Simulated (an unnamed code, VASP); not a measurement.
CsI: VASP beside the unnamed code

File POSCAR:

```
CsI
1.0
    4.6081396334      0.0000000000      0.0000000000
    0.0000000000      4.6081396334      0.0000000000
    0.0000000000      0.0000000000      4.6081396334
Cs I
1 1
Direct
    0.0000000000      0.0000000000      0.0000000000
    0.5000000000      0.5000000000      0.5000000000
```

INCAR.step1

```
SYSTEM = CsI
PREC = Accurate
ENCUT = 400
EDIFF = 1E-5
ISMEAR = 0
SIGMA = 0.01
LREAL = .False.
LASPH = .True.
NELM = 120
ALGO = Normal
ISIF = 2
LWAVE = .True.
LCHARG = .False.
GGA = PE
NBANDS = 15
GGA_COMPAT = .False.
```

INCAR.step2

```
SYSTEM = CsI
PREC = Accurate
ENCUT = 400
EDIFF = 1E-6
ISMEAR = 0
SIGMA = 0.01
LREAL = .False.
LASPH = .True.
NELM = 120
ALGO = Normal
ISIF = 2
LWAVE = .False.
LCHARG = .False.
GGA = PE
LHFCALC = .True.
AEXX = 0.25
PRECFOCK = Normal
ISTART = 1
NBANDS = 15
GGA_COMPAT = .False.
```

Contents of KPOINTS:

```
regular mesh
0
Gamma
  4 4 4
  0 0 0
```

Input for the unnamed code:

```yaml
crystal:
  lattice:
    - [4.6081396334, 0.0, 0.0]
    - [0.0, 4.6081396334, 0.0]
    - [0.0, 0.0, 4.6081396334]
  atoms:
    - { symbol: Cs, position: [0.0, 0.0, 0.0] }
    - { symbol: I, position: [0.5, 0.5, 0.5] }
kpoints:
  mp_grid: { grid: [4, 4, 4] }
  band_path:
    path: [[0.0, 0.0, 0.0], [0.0, 0.5, 0.0], [0.5, 0.5, 0.0], [0.5, 0.5, 0.5]]
    npoints: 1
hamiltonian:
  xc: pbe0
scf:
  occupations: { method: fixed }
  n_extra_bands: 4
output:
  forces: true
  stress: true
  eigenvalues: true
```

Alike in both runs: task single point; functional PBE0; k mesh 4 × 4 × 4; no spin polarisation.

```csv
,VASP,unnamed code
version,VASP 6.6.1,unnamed code
potentials or method,"VASP PAW PBE potentials, release 64 (Cs_sv, I)","plane waves, PAW"
plane-wave cutoff (eV),400,420
occupations,"gaussian, width 0.01 eV",fixed
valence electrons in the cell,16,26
```

```csv
,VASP,unnamed code,unnamed code less VASP
gap on the k mesh at the Fermi level (eV),5.47,5.48,+0.001
pressure (GPa),0.1,0.2,+0.05
```

VASP's potentials hold 16 valence electrons a cell and the unnamed code's 26, so a difference there can come from the potentials and not from the codes. The unnamed code's warnings: stress exchange threshold loose, stress scf threshold loose.

Neither program's run includes spin-orbit coupling.
